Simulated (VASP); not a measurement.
# B16P16H (a cell with a defect) in VASP: single point with PBE

Aim: the single point of B16P16H (a cell with a defect) with PBE.

All numbers are computed with VASP 6.6.1; they aren't measurements. Logs are shortened: lines on timing, memory, paths and dates and some standing lists are left out, and cuts for length are marked.

### 1 The cell of the first run

The cell holds a defect, 33 atoms: a = 7.878 Å, b = 7.878 Å, c = 7.878 Å, α = 109.47°, β = 109.47°, γ = 109.47°.

### 2 Single point, PBE

INCAR reads:

```
PREC = Accurate
ENCUT = 420
EDIFF = 1E-6
ISMEAR = -1
SIGMA = 0.01
LREAL = Auto
LASPH = True
NELM = 120
ALGO = Normal
ISIF = 2
LWAVE = False
LCHARG = False
GGA = PE
NELECT = 128.0
NBANDS = 86
GGA_COMPAT = False
```

KPOINTS reads:

```
Automatic mesh
0
Gamma
  1 1 1
```

POSCAR reads:

```
B16P16H
1.0
   -4.5480984000      4.5480984000     -4.5480984000
    4.5480984000      4.5480984000      4.5480984000
    4.5480984000     -4.5480984000     -4.5480984000
B P H
16 16 1
Direct
    0.0078013923     -0.0054516191     -0.0030135672
   -0.0071873995      0.2368879046      0.7393596629
    0.0066659728      0.4958654808      0.4986709390
   -0.0030815076      0.7461974657      0.2481765786
    0.2573023706     -0.0020433815      0.7493912181
    0.2572847808      0.2461812392      0.5015243294
    0.2515130280      0.4946734442      0.2430236558
    0.2644024808      0.7448143602      0.0090581813
    0.5043701341     -0.0003567425      0.4964207679
    0.5015143252      0.2543633401      0.2482287982
    0.4993959673      0.4900914193     -0.0115674718
    0.5010021331      0.7461246881      0.7434985356
    0.7563414855      0.0039155925      0.2448896005
    0.7573171680      0.2465086287      0.0017720593
    0.7602366299      0.4997294034      0.7493284446
    0.7568775337      0.7459882574      0.5037165643
    0.0035944693     -0.0061842330      0.7482763566
    0.0031185561      0.2464382697      0.4972990470
    0.0020276606      0.4995690067      0.2506073747
    0.0048989705      0.7476243258      0.0042452907
    0.2490241856     -0.0060704491      0.4975399169
    0.2455856056      0.2486183017      0.2509965484
    0.2423012660      0.4784407259     -0.0129646491
    0.2497885710      0.7476636829      0.7555463180
    0.5107676430      0.0138893213      0.2558202127
    0.5037707627      0.2480724691     -0.0017912981
    0.5051076951      0.4989344558      0.7469883457
    0.5013965837      0.7475827700      0.4942874587
    0.7528779500     -0.0054073148     -0.0056390601
    0.7447233332      0.2468343693      0.7503263342
    0.7563861195      0.4988119870      0.5007328997
    0.7345921759      0.7475688081      0.2478481996
    0.4352913736      0.7473524539      0.1878183858
```

Potentials or basis: VASP PAW PBE potentials, release 64 (B, P, H).

The run is started by

```console
$ cat potpaw_PBE.64/B/POTCAR potpaw_PBE.64/P/POTCAR potpaw_PBE.64/H/POTCAR > POTCAR
$ mpirun -np 1 vasp_gam > vasp.out
```

OUTCAR:

```text
PREC = Accurate
   ENCUT = 420
   EDIFF = 1E-6
   ISMEAR = -1
   LREAL = Auto
   LASPH = True
   NELM = 120
   ISIF = 2
   GGA = PE
   NELECT = 128.0

 ion  position               nearest neighbor table
   1  0.008  0.995  0.997-  17 1.95  20 1.96  22 1.96  29 2.00
   2  0.993  0.237  0.739-  23 1.94  18 1.96  17 1.97  30 2.01
   3  0.007  0.496  0.499-  18 1.95  19 1.95  24 1.98  31 1.98
   4  0.997  0.746  0.248-  20 1.95  19 1.96  21 1.97  32 2.07
   5  0.257  0.998  0.749-  21 1.95  26 1.96  24 1.97  17 1.98
   6  0.257  0.246  0.502-  22 1.95  21 1.96  27 1.96  18 1.99
[... 14 lines left out ...]
  21  0.249  0.994  0.498-   5 1.95   6 1.96   4 1.97   9 2.00
  22  0.246  0.249  0.251-   7 1.95   6 1.95   1 1.96  10 2.01
  23  0.242  0.478  0.987-  33 1.82   2 1.94   7 1.95   8 1.99  11 1.99
  24  0.250  0.748  0.756-   8 1.97   5 1.97   3 1.98  12 2.02
  25  0.511  0.014  0.256-  33 1.80  10 1.94   9 1.95  13 1.99   8 2.01
  26  0.504  0.248  0.998-  11 1.94   5 1.96  10 1.96  14 1.99
  27  0.505  0.499  0.747-  11 1.94   6 1.96  12 1.97  15 2.00
  28  0.501  0.748  0.494-  12 1.97   9 1.97   7 1.98  16 1.99
  29  0.753  0.995  0.994-  13 1.94  14 1.95  12 1.97   1 2.00
  30  0.745  0.247  0.750-   9 1.95  14 1.95  15 1.96   2 2.01
  31  0.756  0.499  0.501-  16 1.94  15 1.95  10 1.98   3 1.98
  32  0.735  0.748  0.248-  16 1.97  13 1.98  11 1.98   4 2.07
  33  0.435  0.747  0.188-  25 1.80  23 1.82

  LATTYP: Found a body centered cubic cell.
 ALAT       =     9.0961968000

  Lattice vectors:

 A1 = (  -4.5480984000,   4.5480984000,  -4.5480984000)
 A2 = (   4.5480984000,   4.5480984000,   4.5480984000)
 A3 = (   4.5480984000,  -4.5480984000,  -4.5480984000)

Analysis of symmetry for initial positions (statically):
=====================================================================
 Subroutine PRICEL returns:
 Original cell was already a primitive cell.

 Routine SETGRP: Setting up the symmetry group for a
 body centered cubic supercell.

 Subroutine GETGRP returns: Found  1 space group operations
 (whereof  1 operations were pure point group operations)
 out of a pool of 48 trial point group operations.

The static configuration has the point symmetry C_1 .

Analysis of symmetry for dynamics (positions and initial velocities):
=====================================================================
 Subroutine PRICEL returns:
 Original cell was already a primitive cell.

 Routine SETGRP: Setting up the symmetry group for a
 body centered cubic supercell.

 Subroutine GETGRP returns: Found  1 space group operations
 (whereof  1 operations were pure point group operations)
 out of a pool of 48 trial point group operations.

The dynamic configuration has the point symmetry C_1 .

 Subroutine INISYM returns: Found  1 space group operations
 (whereof  1 operations are pure point group operations),
 and found     1 'primitive' translations

----------------------------------------------------------------------------------------

                                     Primitive cell

  volume of cell :     376.3133

  direct lattice vectors                    reciprocal lattice vectors
    -4.548098400  4.548098400 -4.548098400     0.000000000  0.109936056 -0.109936056
     4.548098400  4.548098400  4.548098400     0.109936056  0.109936056  0.000000000
     4.548098400 -4.548098400 -4.548098400     0.109936056  0.000000000 -0.109936056

  length of vectors
     7.877537507  7.877537507  7.877537507     0.155473061  0.155473061  0.155473061

  position of ions in fractional coordinates (direct lattice)
     0.007801392  0.994548381  0.996986433
     0.992812601  0.236887905  0.739359663
     0.006665973  0.495865481  0.498670939
     0.996918492  0.746197466  0.248176579
     0.257302371  0.997956618  0.749391218
     0.257284781  0.246181239  0.501524329
[... 25 lines left out ...]
     0.734592176  0.747568808  0.247848200
     0.435291374  0.747352454  0.187818386

  ion indices of the primitive-cell ions
   primitive index   ion index
                 1           1
                 2           2
                 3           3
                 4           4
                 5           5
                 6           6
[... 25 lines left out ...]
                32          32
                33          33

----------------------------------------------------------------------------------------

 KPOINTS: Automatic mesh

Automatic generation of k-mesh.
 Grid dimensions read from file:
 generate k-points for:    1    1    1

 Generating k-lattice:

  Cartesian coordinates                     Fractional coordinates (reciprocal lattice)
     0.000000000  0.109936056 -0.109936056     1.000000000  0.000000000  0.000000000
     0.109936056  0.109936056  0.000000000     0.000000000  1.000000000  0.000000000
     0.109936056  0.000000000 -0.109936056     0.000000000  0.000000000  1.000000000

  Length of vectors
     0.155473061  0.155473061  0.155473061

  Shift w.r.t. Gamma in fractional coordinates (k-lattice)
     0.000000000  0.000000000  0.000000000

 Subroutine IBZKPT returns following result:
 ===========================================

 Found      1 irreducible k-points:

 Following reciprocal coordinates:
            Coordinates               Weight
  0.000000  0.000000  0.000000      1.000000
   k-points           NKPTS =      1   k-points in BZ     NKDIM =      1   number of bands    NBANDS=     86
   number of dos      NEDOS =    301   number of ions     NIONS =     33
   total plane-waves  NPLWV = 157464
   dimension x,y,z NGX =    54 NGY =   54 NGZ =   54
   dimension x,y,z NGXF=   108 NGYF=  108 NGZF=  108
   ions per type =              16  16   1
   NGX,Y,Z   is equivalent  to a cutoff of  11.40, 11.40, 11.40 a.u.
   NGXF,Y,Z  is equivalent  to a cutoff of  22.79, 22.79, 22.79 a.u.
 SYSTEM =  unknown system
   PREC   = accura    normal or accurate (medium, high low for compatibility)
   ISTART =      0    job   : 0-new  1-cont  2-samecut
   ICHARG =      2    charge: 1-file 2-atom 10-const
   ISPIN  =      1    spin polarized calculation?
   LNONCOLLINEAR =      F non collinear calculations
   LSORBIT =      F    spin-orbit coupling
   LASPH  =      T    aspherical Exc in radial PAW
   ENCUT  =  420.0 eV  30.87 Ry    5.56 a.u.  13.16 13.16 13.16*2*pi/ulx,y,z
   NELM   =    120;   NELMIN=  2; NELMDL= -5     # of ELM steps
   EDIFF  = 0.1E-05   stopping-criterion for ELM
   LREAL  =      T    real-space projection
   EDIFFG = 0.1E-04   stopping-criterion for IOM
   NSW    =      0    number of steps for IOM
   IBRION =     -1    ionic relax: 0-MD 1-quasi-New 2-CG
   NFREE  =      0    steps in history (QN), initial steepest desc. (CG)
   ISIF   =      2    stress and relaxation
   ISYM   =      2    0-nonsym 1-usesym 2-fastsym
   POTIM  = 0.5000    time-step for ionic-motion
   TEBEG  =    0.0;   TEEND  =   0.0 temperature during run
   PSTRESS=    0.0 pullay stress
   NELECT =     128.0000    total number of electrons
   NUPDOWN=      -1.0000    fix difference up-down
   EMIN   =  10.00;   EMAX   =-10.00  energy-range for DOS
   EFERMI =   0.00;   METHOD = LEGACY
   ISMEAR =    -1;   SIGMA  =   0.01  broadening in eV -4-tet -1-fermi 0-gaus
   EFERMI_NEDOS =   21; number of points for ismear=-14 and -15
   IALGO  =     38    algorithm
   IMIX   =      4    mixing-type and parameters
     AMIX     =   0.40;   BMIX     =  1.00
     AMIX_MAG =   1.60;   BMIX_MAG =  1.00
  volume/ion in A,a.u.               =      11.40        76.95
  Fermi-wavevector in a.u.,A,eV,Ry     =   1.142777  2.159536 17.768395  1.305940
  Thomas-Fermi vector in A             =   2.279474
   LORBIT       =      0    0 simple, 1 ext, 2 COOP (PROOUT), +10 PAW based schemes
   GGA     = PE    functional components
   LHFCALC =     F    Hartree Fock is set to
   AEXX    =    0.0000 exact exchange contribution
   IVDW    =     0    specifies the selected vdW correction
   LEPSILON=     F    determine dielectric tensor
   LRPA    =     F    only Hartree local field effects (RPA)
 non-spin polarized calculation
  energy-cutoff  :      420.00
  volume of cell :      376.31
 maximum number of plane-waves:      3698
 NGX is ok and might be reduce to    54
   NGX = 27   NGY = 27   NGZ = 27

 number of electron     128.0000002 magnetization

 Free energy of the ion-electron system (eV)
  ---------------------------------------------------
  ext. energy  EPLUGINS =         0.00000000
  ---------------------------------------------------
  free energy    TOTEN  =      -210.53510732 eV

  energy without entropy =     -210.53510732  energy(sigma->0) =     -210.53510732

 E-fermi :   7.6455     XC(G=0): -10.8719

 val. band max:        7.4120217759   @ k =   0.0000   0.0000   0.0000
 cond. band min:       7.8860163370   @ k =   0.0000   0.0000   0.0000
 fundamental gap:      0.4739945611
 Fermi energy:         7.6455368499

 k-point     1 :       0.0000    0.0000    0.0000
  band No.  band energies     occupation
      1      -8.0850      2.00000
      2      -5.8740      2.00000
      3      -5.3802      2.00000
      4      -5.2323      2.00000
      5      -5.2302      2.00000
      6      -5.2142      2.00000
[... 68 lines left out ...]
     75      11.1014      0.00000
     76      11.1257      0.00000
 [bands above 76 left out]

------------------------ aborting loop because EDIFF is reached ----------------------------------------

  FORCE on cell =-STRESS in cart. coord.  units (eV):
  Direction    XX          YY          ZZ          XY          YZ          ZX
  --------------------------------------------------------------------------------------
  -------------------------------------------------------------------------------------
  Total       -2.7896013     -3.9085631    -14.5102837      6.3871798      4.9415517     -4.1148574
  in kB      -11.8769017    -16.6409519    -61.7784399     27.1938174     21.0389654    -17.5192627
  external PRESSURE =     -30.0987645 kB  Pullay stress =       0.0000000 kB

 VOLUME and BASIS-vectors are now :
 -----------------------------------------------------------------------------
  energy-cutoff  :      420.00
  volume of cell :      376.31
      direct lattice vectors                 reciprocal lattice vectors
    -4.548098400  4.548098400 -4.548098400     0.000000000  0.109936056 -0.109936056
     4.548098400  4.548098400  4.548098400     0.109936056  0.109936056  0.000000000
     4.548098400 -4.548098400 -4.548098400     0.109936056  0.000000000 -0.109936056

 POSITION                                       TOTAL-FORCE (eV/Angst)
 -----------------------------------------------------------------------------------
      9.02221      0.02439     -0.04657         0.003676     -0.003218      0.014097
     -0.07534      2.23012     -6.80070         0.017691     -0.004620      0.002923
      4.49293      0.01756     -0.04308         0.006080     -0.001185      0.006586
     -0.01157      6.79913     -2.26904         0.007008      0.001404      0.002774
      6.77687      2.30074     -0.03974         0.012719     -0.000698      0.000900
      2.23048      0.00883     -2.33148         0.010663      0.003715      0.004230
[... 25 lines left out ...]
      1.18626      5.61378     -1.06822         0.007003     -0.018372      0.002070
      2.27350      4.52456      0.56507        -0.000189      0.005769      0.016636
 -----------------------------------------------------------------------------------
    total drift:                                0.004800      0.002561      0.000162

  FREE ENERGIE OF THE ION-ELECTRON SYSTEM (eV)
  ---------------------------------------------------
  free  energy   TOTEN  =      -210.5351073226 eV

  energy  without entropy=     -210.5351073226  energy(sigma->0) =     -210.53510732
```

Run time: 87 s. Hardware: 1 thread of AMD EPYC 7R13, shared host; peak memory 0.34 GiB.

What came out:

```
Free energy   : -210.5351 eV
Largest force : 0.050 eV/Å
```

Forces on the atoms (eV/Å):
```
B    0.004 -0.003  0.014
B    0.018 -0.005  0.003
B    0.006 -0.001  0.007
B    0.007  0.001  0.003
B    0.013 -0.001  0.001
B    0.011  0.004  0.004
B    0.016 -0.001  0.000
B    0.037  0.032 -0.010
B    0.003 -0.011  0.012
B    0.011 -0.002  0.002
B   -0.007 -0.006  0.009
B    0.015 -0.003 -0.004
B    0.008 -0.005  0.002
B    0.004  0.003  0.004
B    0.010 -0.004  0.007
B    0.003  0.005  0.012
P   -0.012  0.001 -0.014
P   -0.012 -0.003  0.003
P   -0.011  0.006 -0.011
P   -0.022  0.001 -0.007
P   -0.011  0.012 -0.017
P   -0.005  0.001 -0.005
P    0.011  0.008 -0.025
P   -0.018 -0.005  0.006
P   -0.019 -0.021  0.000
P   -0.008  0.011 -0.008
P   -0.011  0.002 -0.006
P   -0.023 -0.009  0.015
P   -0.005 -0.001 -0.011
P   -0.012  0.008  0.005
P   -0.007 -0.003 -0.009
P    0.007 -0.018  0.002
H    0.000  0.006  0.017
```

Caveat: the k points lie up to 0.98 Å⁻¹ apart; the cell carries a net charge on a neutralising background, which shifts energy and pressure; the cell is charged against a uniform background, so pressure and absolute levels hang on convention.
